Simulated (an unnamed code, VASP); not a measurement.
AlN: VASP beside the unnamed code

```
Al N
1.0
     3.16000    0.00000    0.00000
    -1.58000    2.73664    0.00000
     0.00000    0.00000   28.00000
Al N
1 1
Direct
  0.33333 0.66667 0.50766
  0.66667 0.33333 0.49234
```

Alike in both runs: task single point; functional r2SCAN; k mesh 9 × 9 × 1; occupations gaussian, width 0.02 eV; no spin polarisation.

|  | VASP | unnamed code |
| --- | --- | --- |
| version | VASP 6.6.1 | unnamed code |
| potentials or method | VASP PAW PBE potentials, release 64 (Al, N), cutoff 580 eV | scalar-relativistic, plane waves, PAW |
| valence electrons in the cell | 8 | 8 |

The unnamed code gave:

```
gap on the k mesh at the Fermi level (eV) : 2.30
least direct gap on the mesh (eV)         : 2.63
rms of the force components (eV/Å)        : 1.672
```

Task: Which values does VASP return?

Result: gap on the k mesh at the Fermi level (eV): 2.30; least direct gap on the mesh (eV): 2.63; rms of the force components (eV/Å): 1.681.

VASP's potentials were made for PBE, not for r2SCAN. Atom by atom the forces differ by 0.009 eV/Å (rms over components).

Run times:

- unnamed code: 2.2 s of wall time on 4 threads of an Intel Xeon 6975P-C (Granite Rapids), started by `dft run input.yaml --threads 4 --pin off --max-ram 12288MiB --backend cpu --events-out ev --progress --plain --runs-dir out`.

Each time is that of a single run on a host shared with other jobs, which can slow it. A run may also have computed things that aren't shown. The unnamed code was a development build.
